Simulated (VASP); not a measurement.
# Ba2ZnP2 (Ibam) in VASP: single point with PBE

Aim: the single point of Ba2ZnP2 with PBE.

Everything below comes from runs of VASP 6.6.1. Logs are shortened: lines on timing, memory, paths and dates and some standing lists are left out, and cuts for length are marked.

**1. The cell of the first run**

The structure is orthorhombic, space group Ibam (No. 72). Conventional cell: a = 6.801 Å, b = 13.213 Å, c = 6.420 Å, α = 90.00°, β = 90.00°, γ = 90.00°. Ba (site symmetry m) has 2 Zn at 3.21 Å and 6 P at 3.32 to 3.46 Å and 2 Ba at 4.16 Å within 4.2 Å. Within 3.3 Å of Zn (site symmetry 222) lie 4 P at 2.52 Å and 4 Ba at 3.21 Å and 2 Zn at 3.21 Å. Within 3.5 Å of P (site symmetry m) lie 2 Zn at 2.52 Å and 6 Ba at 3.32 to 3.46 Å.

**2. Single point, PBE**

File INCAR:

```
  PREC = Accurate
  ENCUT = 520
  EDIFF = 1E-6
  ISMEAR = 0
  SIGMA = 0.02
  LREAL = False
  LASPH = True
  NELM = 100
  ALGO = Normal
  ISIF = 2
  LWAVE = False
  LCHARG = False
  GGA = PE
  NBANDS = 53
```

File KPOINTS:

```
Automatic mesh
0
Gamma
  6 6 6
```

File POSCAR:

```
Ba2ZnP2
1.0
   -3.4003883713      6.6063575977      3.2101313992
    3.4003883713     -6.6063575977      3.2101313992
    3.4003883713      6.6063575977     -3.2101313992
Ba Zn P
4 2 4
Direct
    0.3607467692      0.1939841027      0.5547308719
    0.6392532308      0.8060158973      0.4452691281
    0.1392532308      0.6939841027      0.8332373335
    0.8607467692      0.3060158973      0.1667626665
    0.2500000000      0.2500000000      0.0000000000
    0.7500000000      0.7500000000      0.0000000000
    0.1055697363      0.1991883124      0.3047580486
    0.8944302637      0.8008116876      0.6952419514
    0.3944302637      0.6991883124      0.0936185761
    0.6055697363      0.3008116876      0.9063814239
```

Potentials or basis: VASP PAW PBE potentials, release 64 (Ba_sv, Zn, P).

The run is started by

```sh
$ cat potpaw_PBE.64/Ba_sv/POTCAR potpaw_PBE.64/Zn/POTCAR potpaw_PBE.64/P/POTCAR > POTCAR
$ mpirun -np 1 vasp_std > vasp.out
```

OUTCAR:

```text
PREC = Accurate
   ENCUT = 520
   EDIFF = 1E-6
   ISMEAR = 0
   LREAL = False
   LASPH = True
   NELM = 100
   ISIF = 2
   GGA = PE

 ion  position               nearest neighbor table
   1  0.361  0.194  0.555-   6 3.21   5 3.21  10 3.32   8 3.32   8 3.32   7 3.37   9 3.39   9 3.46
                             4 4.16   4 4.16   2 4.41   2 4.41   3 4.49   3 4.49   2 4.53
   2  0.639  0.806  0.445-   5 3.21   6 3.21   9 3.32   7 3.32   7 3.32   8 3.37  10 3.39  10 3.46
                             3 4.16   3 4.16   1 4.41   1 4.41   4 4.49   4 4.49   1 4.53
   3  0.139  0.694  0.833-   5 3.21   6 3.21   8 3.32  10 3.32  10 3.32   9 3.37   7 3.39   7 3.46
                             2 4.16   2 4.16   4 4.41   4 4.41   1 4.49   1 4.49   4 4.53
   4  0.861  0.306  0.167-   5 3.21   6 3.21   7 3.32   9 3.32   9 3.32  10 3.37   8 3.39   8 3.46
                             1 4.16   1 4.16   3 4.41   3 4.41   2 4.49   2 4.49   3 4.53
   5  0.250  0.250  0.000-   7 2.52   8 2.52   9 2.52  10 2.52   2 3.21   4 3.21   3 3.21   1 3.21

   6  0.750  0.750  0.000-   8 2.52   7 2.52  10 2.52   9 2.52   4 3.21   3 3.21   1 3.21   2 3.21

   7  0.106  0.199  0.305-   5 2.52   6 2.52   4 3.32   2 3.32   2 3.32   1 3.37   3 3.39   3 3.46

   8  0.894  0.801  0.695-   6 2.52   5 2.52   3 3.32   1 3.32   1 3.32   2 3.37   4 3.39   4 3.46

   9  0.394  0.699  0.094-   5 2.52   6 2.52   2 3.32   4 3.32   4 3.32   3 3.37   1 3.39   1 3.46

  10  0.606  0.301  0.906-   6 2.52   5 2.52   1 3.32   3 3.32   3 3.32   4 3.37   2 3.39   2 3.46

  LATTYP: Found a body centered orthorhombic cell.
 ALAT       =     6.4202627984
 B/A-ratio  =     1.0592676587
 C/A-ratio  =     2.0579710847

  Lattice vectors:

 A1 = (   3.4003883713,   6.6063575977,  -3.2101313992)
 A2 = (  -3.4003883713,   6.6063575977,   3.2101313992)
 A3 = (   3.4003883713,  -6.6063575977,   3.2101313992)

Analysis of symmetry for initial positions (statically):
=====================================================================
 Subroutine PRICEL returns:
 Original cell was already a primitive cell.

 Routine SETGRP: Setting up the symmetry group for a
 body centered orthorhombic supercell.

 Subroutine GETGRP returns: Found  8 space group operations
 (whereof  4 operations were pure point group operations)
 out of a pool of  8 trial point group operations.

The static configuration has the point symmetry C_2h.
 The point group associated with its full space group is D_2h.

Analysis of symmetry for dynamics (positions and initial velocities):
=====================================================================
 Subroutine PRICEL returns:
 Original cell was already a primitive cell.

 Routine SETGRP: Setting up the symmetry group for a
 body centered orthorhombic supercell.

 Subroutine GETGRP returns: Found  8 space group operations
 (whereof  4 operations were pure point group operations)
 out of a pool of  8 trial point group operations.

The dynamic configuration has the point symmetry C_2h.
 The point group associated with its full space group is D_2h.

 Subroutine INISYM returns: Found  8 space group operations
 (whereof  4 operations are pure point group operations),
 and found     1 'primitive' translations

----------------------------------------------------------------------------------------

                                     Primitive cell

  volume of cell :     288.4519

  direct lattice vectors                    reciprocal lattice vectors
    -3.400388371  6.606357598  3.210131399     0.000000000  0.075684671  0.155756864
     3.400388371 -6.606357598  3.210131399     0.147042027  0.000000000  0.155756864
     3.400388371  6.606357598 -3.210131399     0.147042027  0.075684671  0.000000000

  length of vectors
     8.093920273  8.093920273  8.093920273     0.173171505  0.214199810  0.165376925

  position of ions in fractional coordinates (direct lattice)
     0.360746769  0.193984103  0.554730872
     0.639253231  0.806015897  0.445269128
     0.139253231  0.693984103  0.833237334
     0.860746769  0.306015897  0.166762666
     0.250000000  0.250000000  0.000000000
     0.750000000  0.750000000  0.000000000
     0.105569736  0.199188312  0.304758049
     0.894430264  0.800811688  0.695241951
     0.394430264  0.699188312  0.093618576
     0.605569736  0.300811688  0.906381424

  ion indices of the primitive-cell ions
   primitive index   ion index
                 1           1
                 2           2
                 3           3
                 4           4
                 5           5
                 6           6
                 7           7
                 8           8
                 9           9
                10          10

----------------------------------------------------------------------------------------

 KPOINTS: Automatic mesh

Automatic generation of k-mesh.
 Grid dimensions read from file:
 generate k-points for:    6    6    6

 Generating k-lattice:

  Cartesian coordinates                     Fractional coordinates (reciprocal lattice)
     0.000000000  0.012614112  0.025959477     0.166666667  0.000000000  0.000000000
     0.024507005  0.000000000  0.025959477     0.000000000  0.166666667  0.000000000
     0.024507005  0.012614112  0.000000000     0.000000000  0.000000000  0.166666667

  Length of vectors
     0.028861917  0.035699968  0.027562821

  Shift w.r.t. Gamma in fractional coordinates (k-lattice)
     0.000000000  0.000000000  0.000000000

 Subroutine IBZKPT returns following result:
 ===========================================

 Found     46 irreducible k-points:

 Following reciprocal coordinates:
            Coordinates               Weight
  0.000000  0.000000  0.000000      1.000000
  0.166667 -0.000000  0.000000      4.000000
  0.333333 -0.000000  0.000000      4.000000
  0.500000  0.000000  0.000000      2.000000
  0.000000  0.166667  0.000000      4.000000
  0.166667  0.166667  0.000000      8.000000
[... 16 lines left out ...]
 -0.166667  0.166667  0.166667      2.000000
  0.166667  0.333333  0.166667      4.000000
 [... further k-points ...]
   k-points           NKPTS =     46   k-points in BZ     NKDIM =     46   number of bands    NBANDS=     53
   number of dos      NEDOS =    301   number of ions     NIONS =     10
   total plane-waves  NPLWV = 216000
   dimension x,y,z NGX =    60 NGY =   60 NGZ =   60
   dimension x,y,z NGXF=   120 NGYF=  120 NGZF=  120
   ions per type =               4   2   4
   NGX,Y,Z   is equivalent  to a cutoff of  12.32, 12.32, 12.32 a.u.
   NGXF,Y,Z  is equivalent  to a cutoff of  24.65, 24.65, 24.65 a.u.
 SYSTEM =  unknown system
   PREC   = accura    normal or accurate (medium, high low for compatibility)
   ISTART =      0    job   : 0-new  1-cont  2-samecut
   ICHARG =      2    charge: 1-file 2-atom 10-const
   ISPIN  =      1    spin polarized calculation?
   LNONCOLLINEAR =      F non collinear calculations
   LSORBIT =      F    spin-orbit coupling
   LASPH  =      T    aspherical Exc in radial PAW
   ENCUT  =  520.0 eV  38.22 Ry    6.18 a.u.  15.05 15.05 15.05*2*pi/ulx,y,z
   NELM   =    100;   NELMIN=  2; NELMDL= -5     # of ELM steps
   EDIFF  = 0.1E-05   stopping-criterion for ELM
   LREAL  =      F    real-space projection
   EDIFFG = 0.1E-04   stopping-criterion for IOM
   NSW    =      0    number of steps for IOM
   IBRION =     -1    ionic relax: 0-MD 1-quasi-New 2-CG
   NFREE  =      0    steps in history (QN), initial steepest desc. (CG)
   ISIF   =      2    stress and relaxation
   ISYM   =      2    0-nonsym 1-usesym 2-fastsym
   POTIM  = 0.5000    time-step for ionic-motion
   TEBEG  =    0.0;   TEEND  =   0.0 temperature during run
   PSTRESS=    0.0 pullay stress
   NELECT =      84.0000    total number of electrons
   NUPDOWN=      -1.0000    fix difference up-down
   EMIN   =  10.00;   EMAX   =-10.00  energy-range for DOS
   EFERMI =   0.00;   METHOD = LEGACY
   ISMEAR =     0;   SIGMA  =   0.02  broadening in eV -4-tet -1-fermi 0-gaus
   EFERMI_NEDOS =   21; number of points for ismear=-14 and -15
   IALGO  =     38    algorithm
   IMIX   =      4    mixing-type and parameters
     AMIX     =   0.40;   BMIX     =  1.00
     AMIX_MAG =   1.60;   BMIX_MAG =  1.00
  volume/ion in A,a.u.               =      28.85       194.66
  Fermi-wavevector in a.u.,A,eV,Ry     =   1.085118  2.050575 16.020590  1.177480
  Thomas-Fermi vector in A             =   2.221224
   LORBIT       =      0    0 simple, 1 ext, 2 COOP (PROOUT), +10 PAW based schemes
   GGA     = PE    functional components
   LHFCALC =     F    Hartree Fock is set to
   AEXX    =    0.0000 exact exchange contribution
   IVDW    =     0    specifies the selected vdW correction
   LEPSILON=     F    determine dielectric tensor
   LRPA    =     F    only Hartree local field effects (RPA)
 non-spin polarized calculation
 Gauss-broadening in eV      SIGMA  =   0.02
  energy-cutoff  :      520.00
  volume of cell :      288.45
 maximum number of plane-waves:      7810
   NGX = 31   NGY = 31   NGZ = 31

 number of electron      83.9999995 magnetization

 Free energy of the ion-electron system (eV)
  ---------------------------------------------------
  ext. energy  EPLUGINS =         0.00000000
  ---------------------------------------------------
  free energy    TOTEN  =       -40.34359834 eV

  energy without entropy =      -40.34359834  energy(sigma->0) =      -40.34359834

 E-fermi :   3.0904     XC(G=0):  -9.0611

 val. band max:        2.9540086127   @ k =  -0.1667   0.1667   0.1667
 cond. band min:       3.6411650058   @ k =   0.5000   0.5000   0.5000
 fundamental gap:      0.6871563932
 Fermi energy:         3.0904334176

 k-point     1 :       0.0000    0.0000    0.0000
  band No.  band energies     occupation
      1     -24.6383      2.00000
      2     -24.5937      2.00000
      3     -24.5806      2.00000
      4     -24.5758      2.00000
      5     -10.1459      2.00000
      6     -10.1347      2.00000
[... 45 lines left out ...]
     52       6.5213      0.00000
     53       6.6024      0.00000
[... 1286 lines left out ...]
     52       6.8971      0.00000
     53       7.0369      0.00000

 [... further k-points ...]
[... 5 lines left out ...]
  --------------------------------------------------------------------------------------
  -------------------------------------------------------------------------------------
  Total        0.9737113      1.0728413      1.0577093     -0.0000000      0.0000000      0.0000000
  in kB        5.4083827      5.9589900      5.8749409     -0.0000000      0.0000000      0.0000000
  external PRESSURE =       5.7474379 kB  Pullay stress =       0.0000000 kB

 VOLUME and BASIS-vectors are now :
 -----------------------------------------------------------------------------
  energy-cutoff  :      520.00
  volume of cell :      288.45
      direct lattice vectors                 reciprocal lattice vectors
    -3.400388371  6.606357598  3.210131399     0.000000000  0.075684671  0.155756864
     3.400388371 -6.606357598  3.210131399     0.147042027  0.000000000  0.155756864
     3.400388371  6.606357598 -3.210131399     0.147042027  0.075684671  0.000000000

 POSITION                                       TOTAL-FORCE (eV/Angst)
 -----------------------------------------------------------------------------------
      1.31924      4.76644      0.00000        -0.043080     -0.048608     -0.000000
      2.08115      1.83991      3.21013         0.043080      0.048608      0.000000
      4.71963      1.83991      0.00000        -0.043080      0.048608     -0.000000
     -1.31924      4.76644      3.21013         0.043080     -0.048608     -0.000000
      0.00000      0.00000      1.60507         0.000000     -0.000000     -0.000000
      0.00000      0.00000      4.81520         0.000000     -0.000000     -0.000000
      1.35464      1.39486      0.00000        -0.005557      0.016405     -0.000000
      2.04575      5.21149      3.21013         0.005557     -0.016405     -0.000000
      1.35464     -1.39486      3.21013        -0.005557     -0.016405      0.000000
      2.04575      8.00122      0.00000         0.005557      0.016405     -0.000000
 -----------------------------------------------------------------------------------
    total drift:                                0.000000     -0.000000     -0.000000

  FREE ENERGIE OF THE ION-ELECTRON SYSTEM (eV)
  ---------------------------------------------------
  free  energy   TOTEN  =       -40.3435983369 eV

  energy  without entropy=      -40.3435983369  energy(sigma->0) =      -40.34359834
```

Run time: 23 min. Hardware: 1 thread of Intel Xeon (Emerald Rapids), shared host; peak memory 0.85 GiB.

What came out:

| Quantity | Value |
| --- | --- |
| Free energy | -40.3436 eV |
| Pressure | 0.6 GPa |
| Largest force | 0.065 eV/Å |
| Band gap on the k mesh | 0.69 eV (least direct gap 0.79 eV) |

Forces on the atoms (eV/Å):
```
Ba  -0.043 -0.049  0.000
Ba   0.043  0.049  0.000
Ba  -0.043  0.049  0.000
Ba   0.043 -0.049  0.000
Zn   0.000  0.000  0.000
Zn   0.000  0.000  0.000
P   -0.006  0.016  0.000
P    0.006 -0.016  0.000
P   -0.006 -0.016  0.000
P    0.006  0.016  0.000
```

Levels at points of the mesh, in eV from the valence-band top:
```tsv
k point	band 40	band 41	band 42	band 43	band 44	band 45
(0.00, 0.00, 0.00)	-0.11	-0.06	-0.03	1.06	1.61	1.81
(0.50, 0.00, 0.00)	-0.93	-0.58	-0.58	1.51	1.51	1.80
(0.00, 0.50, 0.00)	-1.17	-0.83	-0.83	1.85	1.85	2.49
(0.50, 0.50, 0.00)	-0.73	-0.59	-0.02	1.57	1.82	1.91
(0.50, 0.50, 0.50)	-0.15	-0.12	-0.10	0.69	0.84	1.65
```

Caveat: semilocal functionals underestimate gaps, and a narrow one can read as zero; spin-orbit coupling is left out, which moves the levels of the heavy elements.
